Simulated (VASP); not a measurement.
# Ta (Fd-3m) in VASP: relaxation of cell and atoms with r2SCAN

Aim: the relaxation of cell and atoms of Ta with r2SCAN.

Everything below comes from runs of VASP 6.6.1. Logs are shortened: lines on timing, memory, paths and dates and some standing lists are left out, and cuts for length are marked.

### 1 The cell of the first run

It takes space group Fd-3m (No. 227, cubic). Conventional cell: a = 5.800 Å, b = 5.800 Å, c = 5.800 Å, α = 90.00°, β = 90.00°, γ = 90.00°. Ta (site symmetry -43m) has 4 Ta at 2.51 Å within 3.3 Å.

This isn't the form of Ta at room conditions, which is bcc.

### 2 Relaxation of cell and atoms, r2SCAN

POSCAR

```
Ta
1.0
    0.0000000000      2.8998653517      2.8998653517
    2.8998653517      0.0000000000      2.8998653517
    2.8998653517      2.8998653517      0.0000000000
Ta
2
Direct
    0.1250000000      0.1250000000      0.1250000000
    0.8750000000      0.8750000000      0.8750000000
```

INCAR.step1

```
ALGO = Normal
EDIFF = 1E-5
EDIFFG = -0.005
ENCUT = 550
GGA = PE
GGA_COMPAT = False
IBRION = 2
ISIF = 3
ISMEAR = -1
LASPH = True
LCHARG = False
LREAL = False
LWAVE = True
NELM = 120
NELMIN = 4
NSW = 100
PREC = Accurate
SIGMA = 0.1
```

INCAR.step2

```
ALGO = Normal
EDIFF = 1E-7
EDIFFG = -0.01
ENCUT = 550
GGA_COMPAT = False
IBRION = 2
ISIF = 3
ISMEAR = -1
ISTART = 1
LASPH = True
LCHARG = False
LMIXTAU = True
LREAL = False
LWAVE = False
METAGGA = R2SCAN
NELM = 120
NELMIN = 4
NSW = 80
PREC = Accurate
SIGMA = 0.1
```

KPOINTS

```
k-points
0
Gamma
  9 9 9
```

Potentials or basis: VASP PAW PBE potentials, release 64 (Ta_sv_GW).

Launch:

```sh
> cat potpaw_PBE.64/Ta_sv_GW/POTCAR > POTCAR
> cp INCAR.step1 INCAR
> mpirun -np 1 vasp_std > vasp.out
> cp INCAR.step2 INCAR
> mpirun -np 1 vasp_std > vasp.out
```

OUTCAR:

```text
EDIFF = 1E-7
   EDIFFG = -0.01
   ENCUT = 550
   IBRION = 2
   ISIF = 3
   ISMEAR = -1
   ISTART = 1
   LASPH = True
   LREAL = False
   METAGGA = R2SCAN
   NELM = 120
   NELMIN = 4
   NSW = 80
   PREC = Accurate

 ion  position               nearest neighbor table
   1  0.125  0.125  0.125-   2 2.51   2 2.51   2 2.51   2 2.51
   2  0.875  0.875  0.875-   1 2.51   1 2.51   1 2.51   1 2.51

  LATTYP: Found a face centered cubic cell.
 ALAT       =     5.7997307034

  Lattice vectors:

 A1 = (   0.0000000000,   2.8998653517,   2.8998653517)
 A2 = (   2.8998653517,   0.0000000000,   2.8998653517)
 A3 = (   2.8998653517,   2.8998653517,   0.0000000000)

Analysis of symmetry for initial positions (statically):
=====================================================================
 Subroutine PRICEL returns:
 Original cell was already a primitive cell.

 Routine SETGRP: Setting up the symmetry group for a
 face centered cubic supercell.

 Subroutine GETGRP returns: Found 48 space group operations
 (whereof 12 operations were pure point group operations)
 out of a pool of 48 trial point group operations.

The static configuration has the point symmetry D_3d.
 The point group associated with its full space group is O_h .

Analysis of symmetry for dynamics (positions and initial velocities):
=====================================================================
 Subroutine PRICEL returns:
 Original cell was already a primitive cell.

 Routine SETGRP: Setting up the symmetry group for a
 face centered cubic supercell.

 Subroutine GETGRP returns: Found 48 space group operations
 (whereof 12 operations were pure point group operations)
 out of a pool of 48 trial point group operations.

The dynamic configuration has the point symmetry D_3d.
 The point group associated with its full space group is O_h .

 Subroutine INISYM returns: Found 48 space group operations
 (whereof 12 operations are pure point group operations),
 and found     1 'primitive' translations

----------------------------------------------------------------------------------------

                                     Primitive cell

  volume of cell :      48.7712

  direct lattice vectors                    reciprocal lattice vectors
     0.000000000  2.899865352  2.899865352    -0.172421799  0.172421799  0.172421799
     2.899865352  0.000000000  2.899865352     0.172421799 -0.172421799  0.172421799
     2.899865352  2.899865352  0.000000000     0.172421799  0.172421799 -0.172421799

  length of vectors
     4.101028909  4.101028909  4.101028909     0.298643316  0.298643316  0.298643316

  position of ions in fractional coordinates (direct lattice)
     0.125000000  0.125000000  0.125000000
     0.875000000  0.875000000  0.875000000

  ion indices of the primitive-cell ions
   primitive index   ion index
                 1           1
                 2           2

----------------------------------------------------------------------------------------

 KPOINTS: k-points

Automatic generation of k-mesh.
 Grid dimensions read from file:
 generate k-points for:    9    9    9

 Generating k-lattice:

  Cartesian coordinates                     Fractional coordinates (reciprocal lattice)
    -0.019157978  0.019157978  0.019157978     0.111111111  0.000000000  0.000000000
     0.019157978 -0.019157978  0.019157978     0.000000000  0.111111111  0.000000000
     0.019157978  0.019157978 -0.019157978     0.000000000  0.000000000  0.111111111

  Length of vectors
     0.033182591  0.033182591  0.033182591

  Shift w.r.t. Gamma in fractional coordinates (k-lattice)
     0.000000000  0.000000000  0.000000000

 Subroutine IBZKPT returns following result:
 ===========================================

 Found     35 irreducible k-points:

 Following reciprocal coordinates:
            Coordinates               Weight
  0.000000  0.000000  0.000000      1.000000
  0.111111  0.000000  0.000000      8.000000
  0.222222  0.000000  0.000000      8.000000
  0.333333  0.000000  0.000000      8.000000
  0.444444  0.000000  0.000000      8.000000
  0.111111  0.111111  0.000000      6.000000
[... 16 lines left out ...]
 -0.333333  0.333333  0.000000     12.000000
  0.444444  0.444444  0.000000      6.000000
 [... further k-points ...]
   k-points           NKPTS =     35   k-points in BZ     NKDIM =     35   number of bands    NBANDS=     17
   number of dos      NEDOS =    301   number of ions     NIONS =      2
   total plane-waves  NPLWV =  32768
   dimension x,y,z NGX =    32 NGY =   32 NGZ =   32
   dimension x,y,z NGXF=    64 NGYF=   64 NGZF=   64
   ions per type =               2
   NGX,Y,Z   is equivalent  to a cutoff of  12.97, 12.97, 12.97 a.u.
   NGXF,Y,Z  is equivalent  to a cutoff of  25.94, 25.94, 25.94 a.u.
 SYSTEM =  unknown system
   PREC   = accura    normal or accurate (medium, high low for compatibility)
   ISTART =      1    job   : 0-new  1-cont  2-samecut
   ICHARG =      0    charge: 1-file 2-atom 10-const
   ISPIN  =      1    spin polarized calculation?
   LNONCOLLINEAR =      F non collinear calculations
   LSORBIT =      F    spin-orbit coupling
   LASPH  =      T    aspherical Exc in radial PAW
   ENCUT  =  550.0 eV  40.42 Ry    6.36 a.u.   7.84  7.84  7.84*2*pi/ulx,y,z
   NELM   =    120;   NELMIN=  4; NELMDL=  0     # of ELM steps
   EDIFF  = 0.1E-06   stopping-criterion for ELM
   LREAL  =      F    real-space projection
   EDIFFG = -.1E-01   stopping-criterion for IOM
   NSW    =     80    number of steps for IOM
   IBRION =      2    ionic relax: 0-MD 1-quasi-New 2-CG
   NFREE  =      1    steps in history (QN), initial steepest desc. (CG)
   ISIF   =      3    stress and relaxation
   ISYM   =      2    0-nonsym 1-usesym 2-fastsym
   POTIM  = 0.5000    time-step for ionic-motion
   TEBEG  =    0.0;   TEEND  =   0.0 temperature during run
   PSTRESS=    0.0 pullay stress
   NELECT =      26.0000    total number of electrons
   NUPDOWN=      -1.0000    fix difference up-down
   EMIN   =  10.00;   EMAX   =-10.00  energy-range for DOS
   EFERMI =   0.00;   METHOD = LEGACY
   ISMEAR =    -1;   SIGMA  =   0.10  broadening in eV -4-tet -1-fermi 0-gaus
   EFERMI_NEDOS =   21; number of points for ismear=-14 and -15
   IALGO  =     38    algorithm
   IMIX   =      4    mixing-type and parameters
     AMIX     =   0.40;   BMIX     =  1.00
     AMIX_MAG =   1.60;   BMIX_MAG =  1.00
  volume/ion in A,a.u.               =      24.39       164.56
  Fermi-wavevector in a.u.,A,eV,Ry     =   1.327429  2.508478 23.974403  1.762069
  Thomas-Fermi vector in A             =   2.456742
   LORBIT       =      0    0 simple, 1 ext, 2 COOP (PROOUT), +10 PAW based schemes
   METAGGA = R2SCAN    functional components
   LHFCALC =     F    Hartree Fock is set to
   AEXX    =    0.0000 exact exchange contribution
   IVDW    =     0    specifies the selected vdW correction
   LEPSILON=     F    determine dielectric tensor
   LRPA    =     F    only Hartree local field effects (RPA)
 conjugate gradient relaxation of ions
 non-spin polarized calculation
  energy-cutoff  :      550.00
  volume of cell :       48.77
 maximum number of plane-waves:      1438
   NGX = 15   NGY = 15   NGZ = 15

--------------------------------------- Ionic step        1  -------------------------------------------

 number of electron      26.0000005 magnetization

 Free energy of the ion-electron system (eV)
  ---------------------------------------------------
  ext. energy  EPLUGINS =         0.00000000
  ---------------------------------------------------
  free energy    TOTEN  =       -95.76425911 eV

  energy without entropy =      -95.65042210  energy(sigma->0) =      -95.70734061

------------------------ aborting loop because EDIFF is reached ----------------------------------------

  FORCE on cell =-STRESS in cart. coord.  units (eV):
  Direction    XX          YY          ZZ          XY          YZ          ZX
  --------------------------------------------------------------------------------------
  -------------------------------------------------------------------------------------
  Total        3.2197890      3.2197890      3.2197890      0.0000000      0.0000000      0.0000000
  in kB      105.7729214    105.7729214    105.7729214      0.0000000      0.0000000      0.0000000
  external PRESSURE =     105.7729214 kB  Pullay stress =       0.0000000 kB
[... 89 lines left out ...]
  FREE ENERGIE OF THE ION-ELECTRON SYSTEM (eV)
  ---------------------------------------------------
  free  energy   TOTEN  =       -95.9538805708 eV

  energy  without entropy=      -95.8320499799  energy(sigma->0) =      -95.89296528

[... ionic steps 4 to 13 ...]

--------------------------------------- Ionic step       14  -------------------------------------------

 number of electron      26.0000000 magnetization

------------------------ aborting loop because EDIFF is reached ----------------------------------------

  FORCE on cell =-STRESS in cart. coord.  units (eV):
  Direction    XX          YY          ZZ          XY          YZ          ZX
  --------------------------------------------------------------------------------------
  -------------------------------------------------------------------------------------
  Total        0.0222980      0.0222980      0.0222980      0.0000000      0.0000000      0.0000000
  in kB        0.6501313      0.6501313      0.6501313      0.0000000      0.0000000      0.0000000
  external PRESSURE =       0.6501313 kB  Pullay stress =       0.0000000 kB
[... 57 lines left out ...]
  energy  without entropy=      -95.8321670738  energy(sigma->0) =      -95.89303133

--------------------------------------- Ionic step       16  -------------------------------------------

 number of electron      26.0000000 magnetization

 Free energy of the ion-electron system (eV)
  ---------------------------------------------------
  ext. energy  EPLUGINS =         0.00000000
  ---------------------------------------------------
  free energy    TOTEN  =       -95.95389842 eV

  energy without entropy =      -95.83216356  energy(sigma->0) =      -95.89303099

 E-fermi :   5.3816     XC(G=0): -11.1291

 val. band max:        5.3505211843   @ k =  -0.4444   0.4444   0.1111
 cond. band min:       5.3873160797   @ k =  -0.4444   0.3333   0.1111
 fundamental gap:      0.0367948954
 Fermi energy:         5.3815929485

 k-point     1 :       0.0000    0.0000    0.0000
  band No.  band energies     occupation
      1     -63.7528      2.00000
      2     -63.4306      2.00000
      3     -29.9358      2.00000
      4     -29.9358      2.00000
      5     -29.9358      2.00000
      6     -29.0113      2.00000
[... 9 lines left out ...]
     16       7.5634      0.00000
     17       7.5634      0.00000
[... 443 lines left out ...]
      1     -63.6210      2.00000
      2     -63.5650      2.00000
      3     -30.1345      2.00000
      4     -30.1345      2.00000
      5     -29.5667      2.00000
      6     -29.4082      2.00000
[... 9 lines left out ...]
     16       8.0082      0.00000
     17       9.5308      0.00000

 [... further k-points ...]

------------------------ aborting loop because EDIFF is reached ----------------------------------------

  FORCE on cell =-STRESS in cart. coord.  units (eV):
  Direction    XX          YY          ZZ          XY          YZ          ZX
  --------------------------------------------------------------------------------------
  -------------------------------------------------------------------------------------
  Total        0.0171013      0.0171013      0.0171013     -0.0000000     -0.0000000      0.0000000
  in kB        0.4985066      0.4985066      0.4985066     -0.0000000     -0.0000000      0.0000000
  external PRESSURE =       0.4985066 kB  Pullay stress =       0.0000000 kB
[... 17 lines left out ...]
  FREE ENERGIE OF THE ION-ELECTRON SYSTEM (eV)
  ---------------------------------------------------
  free  energy   TOTEN  =       -95.9538984191 eV

  energy  without entropy=      -95.8321635566  energy(sigma->0) =      -95.89303099

 reached required accuracy - stopping structural energy minimisation
```

Wall time 21 min (1 thread of AMD EPYC 7R13 (Zen 3), shared host); peak memory 0.18 GiB.

What came out:

```
Free energy                           : -95.9539 eV
Relaxed volume                        : 27.48 Å³/atom
Relaxed cell                          : a = 4.268 Å, b = 4.268 Å, c = 4.268 Å, α = 60.00°, β = 60.00°, γ = 60.00°
Space group after relaxing (to 0.1 Å) : Fd-3m (No. 227)
Energy gained by relaxing             : 94.8 meV/atom
Ionic steps                           : 16
Pressure after relaxing               : 0.0 GPa
Band gap on the k mesh                : zero (bands 13 and 14 overlap by 0.77 eV)
```

Step by step:
```tsv
step	energy change (eV)	largest force (eV/Å)	pressure (GPa)	volume (Å³)
1	0.0000	0.0000	10.58	48.77
2	-0.0565	0.0000	-6.57	61.04
3	-0.1896	0.0000	-0.11	55.08
4	-0.1896	0.0000	0.07	54.94
5	-0.1896	0.0000	0.07	54.94
6	-0.1896	0.0000	0.07	54.95
7	-0.1896	0.0000	0.07	54.95
8	-0.1896	0.0000	0.07	54.95
9	-0.1896	0.0000	0.07	54.95
10	-0.1896	0.0000	0.07	54.95
11	-0.1896	0.0000	0.07	54.95
12	-0.1896	0.0000	0.07	54.95
13	-0.1896	0.0000	0.07	54.95
14	-0.1896	0.0000	0.07	54.95
15	-0.1896	0.0000	0.06	54.95
16	-0.1896	0.0000	0.05	54.96
```

Final structure:
```
Ta
1.0
     0.00000    3.01773    3.01773
     3.01773    0.00000    3.01773
     3.01773    3.01773    0.00000
Ta
2
Direct
  0.12500 0.12500 0.12500
  0.87500 0.87500 0.87500
```

Levels at points of the mesh, in eV from the Fermi level:
```
           k point  band 9  band 10  band 11  band 12  band 13  band 14  band 15  band 16  band 17
(0.00, 0.00, 0.00)   -5.90    -1.01    -1.01    -0.37    -0.37    -0.37     2.18     2.18     2.18
```

Caveat: the PAW data sets were made with another functional, which shifts forces and pressure a little; spin-orbit coupling is left out, which moves the levels of the heavy elements.

The gap in the log of VASP goes by the Fermi energy; the results here count the filled bands.